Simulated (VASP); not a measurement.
# Al4Mo7W5 (P1) in VASP: single point with PBE

Aim: the single point of Al4Mo7W5 with PBE.

Program: VASP 6.6.1. These are calculated values, not measurements. Logs are shortened: lines on timing, memory, paths and dates and some standing lists are left out, and cuts for length are marked.

### 1 The cell of the first run

The typed cell holds 16 atoms: a = 6.309 Å, b = 6.300 Å, c = 6.300 Å, α = 89.98°, β = 89.98°, γ = 90.01°.

### 2 Single point, PBE

INCAR

```
SYSTEM = Al4Mo7W5
PREC     = Accurate       ! precision mode
ENCUT    = 520            ! plane-wave cutoff, eV
EDIFF    = 1E-6           ! SCF threshold, eV
ISMEAR   = 0              ! smearing method
SIGMA    = 0.1            ! smearing width, eV
LREAL    = Auto         
LASPH    = .True.         ! aspherical terms in the spheres
NELM     = 60             ! most SCF steps
ALGO     = Fast           ! electronic algorithm
ISIF     = 2              ! what is computed and relaxed
LWAVE    = .False.        ! write WAVECAR
LCHARG   = .True.         ! write CHGCAR
GGA      = PE             ! functional
LELF     = .True.         ! ELF
LVHAR    = .True.       
NBANDS   = 104            ! bands
```

KPOINTS

```
regular mesh
0
Gamma
  5 5 5
  0 0 0
```

POSCAR

```
Al4Mo7W5
1.0
    6.3086590000     -0.0007480000      0.0009510000
   -0.0007480000      6.3000900000      0.0008340000
    0.0009510000      0.0008340000      6.2997860000
Al Mo W
4 7 5
Direct
    0.5019929491      0.0004905134      0.0003060397
    0.0003442708      0.0002475979      0.4999126054
    0.4979393514      0.0018310915      0.5015284369
    0.5015747578      0.5008173024      0.5002584862
    0.9998035414      0.9997927519      0.0005047829
    0.0020350124      0.4999780773      0.9997211707
    0.5034455834      0.5007348356      0.0003327874
    0.7512523079      0.2514133552      0.2495678397
    0.9999447952      0.5008554825      0.4995261316
    0.7521241501      0.7491471324      0.2489003233
    0.7512805804      0.7497784104      0.7509713481
    0.2478214194      0.2541447540      0.2469859533
    0.2491887016      0.7487940002      0.2482749583
    0.2473688788      0.2536396818      0.7534784761
    0.7531597569      0.2526125035      0.7520996994
    0.2477472265      0.7473958460      0.7538544630
```

Potentials or basis: VASP PAW PBE potentials, release 64 (Al, Mo_sv, W_sv).

Launch:

```console
$ cat potpaw_PBE.64/Al/POTCAR potpaw_PBE.64/Mo_sv/POTCAR potpaw_PBE.64/W_sv/POTCAR > POTCAR
$ mpirun -np 1 vasp_std > vasp.out
```

OUTCAR:

```text
SYSTEM = Al4Mo7W5
   PREC = Accurate
   ENCUT = 520
   EDIFF = 1E-6
   ISMEAR = 0
   LREAL = Auto
   LASPH = .True.
   NELM = 60
   ISIF = 2
   GGA = PE

 ion  position               nearest neighbor table
   1  0.502  0.000  0.000-  11 2.73   8 2.73  10 2.73  15 2.73  13 2.74  16 2.74  12 2.75  14 2.75
                             5 3.14   3 3.14   7 3.15   7 3.15   3 3.16   5 3.17
   2  0.000  0.000  0.500-  11 2.73  10 2.73   8 2.73  15 2.74  13 2.74  14 2.74  12 2.74  16 2.74
                             3 3.14   5 3.15   9 3.15   5 3.15   9 3.15   3 3.17
   3  0.498  0.002  0.502-  14 2.75   8 2.75  11 2.75  13 2.75  15 2.75  16 2.75  12 2.75  10 2.76
                             2 3.14   1 3.14   4 3.14   4 3.16   1 3.16   2 3.17
   4  0.502  0.501  0.500-  11 2.73   8 2.73  10 2.73  15 2.74  13 2.74  12 2.74  16 2.74  14 2.75
                             3 3.14   9 3.14   7 3.15   7 3.15   3 3.16   9 3.16
   5  1.000  1.000  0.001-  10 2.72  16 2.72  15 2.72  11 2.72  13 2.72  14 2.72  12 2.73   8 2.73
                             1 3.14   2 3.15   6 3.15   6 3.15   2 3.15   1 3.17
   6  0.002  0.500  1.000-  14 2.69  16 2.69  12 2.69  15 2.71  13 2.71  10 2.72   8 2.73  11 2.73
                             7 3.15   9 3.15   5 3.15   9 3.15   5 3.15   7 3.16
   7  0.503  0.501  0.000-  10 2.71  11 2.71  15 2.72   8 2.72  12 2.72  16 2.73  14 2.73  13 2.73
                             6 3.15   1 3.15   4 3.15   4 3.15   1 3.15   6 3.16
   8  0.751  0.251  0.250-   7 2.72   9 2.72   6 2.73   5 2.73   1 2.73   4 2.73   2 2.73   3 2.75
                            12 3.13  15 3.13  10 3.14  10 3.16  15 3.17  12 3.18
   9  1.000  0.501  0.500-  10 2.72  12 2.72  15 2.72   8 2.72  13 2.72  14 2.72  16 2.72  11 2.73
                             4 3.14   2 3.15   6 3.15   6 3.15   2 3.15   4 3.16
  10  0.752  0.749  0.249-   7 2.71   5 2.72   9 2.72   6 2.72   4 2.73   1 2.73   2 2.73   3 2.76
                             8 3.14  13 3.14  11 3.14  11 3.16   8 3.16  13 3.17
  11  0.751  0.750  0.751-   7 2.71   5 2.72   9 2.73   6 2.73   1 2.73   4 2.73   2 2.73   3 2.75
                            16 3.13  15 3.13  10 3.14  10 3.16  15 3.17  16 3.18
  12  0.248  0.254  0.247-   6 2.69   9 2.72   7 2.72   5 2.73   4 2.74   2 2.74   1 2.75   3 2.75
                            14 3.11  13 3.12   8 3.13   8 3.18  13 3.18  14 3.19
  13  0.249  0.749  0.248-   6 2.71   5 2.72   9 2.72   7 2.73   2 2.74   1 2.74   4 2.74   3 2.75
                            16 3.11  12 3.12  10 3.14  10 3.17  12 3.18  16 3.19
  14  0.247  0.254  0.753-   6 2.69   5 2.72   9 2.72   7 2.73   2 2.74   3 2.75   4 2.75   1 2.75
                            12 3.11  16 3.11  15 3.12  16 3.19  12 3.19  15 3.19
  15  0.753  0.253  0.752-   6 2.71   7 2.72   9 2.72   5 2.72   1 2.73   4 2.74   2 2.74   3 2.75
                            14 3.12  11 3.13   8 3.13   8 3.17  11 3.17  14 3.19
  16  0.248  0.747  0.754-   6 2.69   5 2.72   9 2.72   7 2.73   1 2.74   4 2.74   2 2.74   3 2.75
                            14 3.11  13 3.11  11 3.13  11 3.18  13 3.19  14 3.19

  LATTYP: Found a base centered monoclinic cell.
 ALAT       =    36.7629949667
 B/A-ratio  =     0.2423806120
 C/A-ratio  =     0.2969793376
 COS(beta)  =    -0.9901490066

  Lattice vectors:

 A1 = ( -12.6197650000,  12.6008420000,  -6.3000200000)
 A2 = ( -12.6199680000,   6.2999180000, -12.6006400000)
 A3 = (   6.3103580000,  -6.3000040000,   6.2999030000)

Analysis of symmetry for initial positions (statically):
[... 177 lines left out ...]
   LORBIT       =      0    0 simple, 1 ext, 2 COOP (PROOUT), +10 PAW based schemes
   GGA     = PE    functional components
   LHFCALC =     F    Hartree Fock is set to
   AEXX    =    0.0000 exact exchange contribution
   IVDW    =     0    specifies the selected vdW correction
   LEPSILON=     F    determine dielectric tensor
   LRPA    =     F    only Hartree local field effects (RPA)
 non-spin polarized calculation
 RMM-DIIS sequential band-by-band and
 Gauss-broadening in eV      SIGMA  =   0.10
  energy-cutoff  :      520.00
  volume of cell :      250.39
 maximum number of plane-waves:      6763
   NGX = 23   NGY = 23   NGZ = 23

 number of electron     180.0000012 magnetization

 Free energy of the ion-electron system (eV)
  ---------------------------------------------------
  ext. energy  EPLUGINS =         0.00000000
  ---------------------------------------------------
  free energy    TOTEN  =      -154.55296178 eV

  energy without entropy =     -154.46005460  energy(sigma->0) =     -154.50650819

 E-fermi :  10.8823     XC(G=0): -12.7479

 val. band max:       10.8803044477   @ k =  -0.4000   0.2000   0.2000
 cond. band min:      10.8864398985   @ k =  -0.0000   0.2000   0.2000
 fundamental gap:      0.0061354507
 Fermi energy:        10.8822923440

 k-point     1 :       0.0000    0.0000    0.0000
  band No.  band energies     occupation
      1     -62.8640      2.00000
      2     -62.8409      2.00000
      3     -62.8178      2.00000
      4     -62.8150      2.00000
      5     -62.7892      2.00000
      6     -49.9919      2.00000
[... 2509 lines left out ...]
    101      12.8711      0.00000
    102      13.0963      0.00000

 [... further k-points ...]

 [bands above 102 left out]

------------------------ aborting loop because EDIFF is reached ----------------------------------------

  FORCE on cell =-STRESS in cart. coord.  units (eV):
  Direction    XX          YY          ZZ          XY          YZ          ZX
  --------------------------------------------------------------------------------------
  -------------------------------------------------------------------------------------
  Total        0.3843564      0.6130918      0.6245719     -0.0928597     -0.1222407     -0.1669399
  in kB        2.4594336      3.9230739      3.9965331     -0.5941941     -0.7821984     -1.0682211
  external PRESSURE =       3.4596802 kB  Pullay stress =       0.0000000 kB

 VOLUME and BASIS-vectors are now :
 -----------------------------------------------------------------------------
  energy-cutoff  :      520.00
  volume of cell :      250.39
      direct lattice vectors                 reciprocal lattice vectors
     6.308659000 -0.000748000  0.000951000     0.158512298  0.000018823 -0.000023931
    -0.000748000  6.300090000  0.000834000     0.000018823  0.158727896 -0.000021016
     0.000951000  0.000834000  6.299786000    -0.000023931 -0.000021016  0.158735557

 POSITION                                       TOTAL-FORCE (eV/Angst)
 -----------------------------------------------------------------------------------
      3.16690      0.00272      0.00241        -0.007640     -0.001121      0.032063
      0.00265      0.00198      3.14934        -0.086979     -0.012047     -0.011658
      3.14181      0.01158      3.16000         0.085240     -0.043332     -0.043527
      3.16437      3.15524      3.15242         0.000169      0.024667     -0.006002
      6.30667      6.29804      0.00496        -0.008494     -0.008326      0.021315
      0.01341      3.15074      6.29845        -0.180269      0.084042      0.081665
[... 8 lines left out ...]
      4.75195      1.59155      4.73899         0.014625     -0.047465     -0.042417
      1.56311      4.70910      4.74998         0.055793      0.033159     -0.076002
 -----------------------------------------------------------------------------------
    total drift:                               -0.005832     -0.010643     -0.004888

  FREE ENERGIE OF THE ION-ELECTRON SYSTEM (eV)
  ---------------------------------------------------
  free  energy   TOTEN  =      -154.5529617806 eV

  energy  without entropy=     -154.4600545975  energy(sigma->0) =     -154.50650819
```

stdout:

```text
POSCAR found type information on POSCAR AlMoW
 POSCAR found :  3 types and      16 ions
 scaLAPACK will be used
 LDA part: xc-table for (Slater+PW92), standard interpolation
 POSCAR, INCAR and KPOINTS ok, starting setup
 FFT: planning ... GRIDC
 FFT: planning ... GRID_SOFT
 FFT: planning ... GRID
 WAVECAR not read
 entering main loop
WARNING in EDDRMM: call to ZHEGV failed, returncode =   8  4    104
```

Run time: 1.6 h. Hardware: 1 thread of Oxide Virtual Turin-like, shared host; peak memory 0.99 GiB.

What came out:

| Quantity | Value |
| --- | --- |
| Free energy | -154.5530 eV |
| Pressure | 0.3 GPa |
| Largest force | 0.215 eV/Å |
| Band gap on the k mesh | zero (bands 90 and 91 overlap by 0.54 eV) |

Forces on the atoms (eV/Å):
```
Al  -0.008 -0.001  0.032
Al  -0.087 -0.012 -0.012
Al   0.085 -0.043 -0.044
Al   0.000  0.025 -0.006
Mo  -0.008 -0.008  0.021
Mo  -0.180  0.084  0.082
Mo  -0.029  0.006  0.009
Mo   0.017 -0.050  0.048
Mo  -0.006  0.020 -0.014
Mo  -0.025  0.057  0.054
Mo   0.020  0.047 -0.052
W    0.056 -0.080  0.028
W    0.032 -0.004  0.000
W    0.063 -0.023 -0.028
W    0.015 -0.047 -0.042
W    0.056  0.033 -0.076
```

Caveat: spin-orbit coupling is left out, which moves the levels of the heavy elements.
